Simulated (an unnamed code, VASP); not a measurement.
# Mg2Si: VASP beside the unnamed code

```xyz
3
Lattice="0.0000 3.3493 3.3493 3.3493 0.0000 3.3493 3.3493 3.3493 0.0000" Properties=species:S:1:pos:R:3 pbc="T T T"
Mg    1.6746    1.6746    1.6746
Mg    5.0239    5.0239    5.0239
Si    0.0000    0.0000    0.0000
```

Change from the starting cell: hydrostatic strain +5.7%.

Alike in both runs: task single point; functional HSE06; k mesh 6 × 6 × 6; no spin polarisation.

|  | VASP | unnamed code |
| --- | --- | --- |
| version | VASP 6.6.1 | unnamed code |
| potentials or method | VASP PAW PBE potentials, release 64 (Mg, Si) | plane waves, PAW |
| plane-wave cutoff (eV) | 520 | 420 |
| occupations | gaussian, width 0.01 eV | fixed |
| valence electrons in the cell | 8 | 24 |

```tsv
	VASP	unnamed code	unnamed code less VASP
gap on the k mesh at the Fermi level (eV)	0.54	0.57	+0.028
pressure (GPa)	-7.1	-6.9	+0.17
```

VASP's potentials hold 8 valence electrons a cell and the unnamed code's 24, so a difference there can come from the potentials and not from the codes. The unnamed code's warnings: stress exchange threshold loose, stress scf threshold loose.

Cost of the runs:

- unnamed code: 24 s of wall time on 4 threads of an Arm Neoverse V2, started by `dft run input.yaml --threads 4 --pin off --max-ram 5529MiB --backend cpu --events-out ev --progress --plain --runs-dir out`.

Each run was timed once on a shared host, so it is rough. A run may also have computed things that aren't shown. The unnamed code was a development build. These times show the scale of the cost.
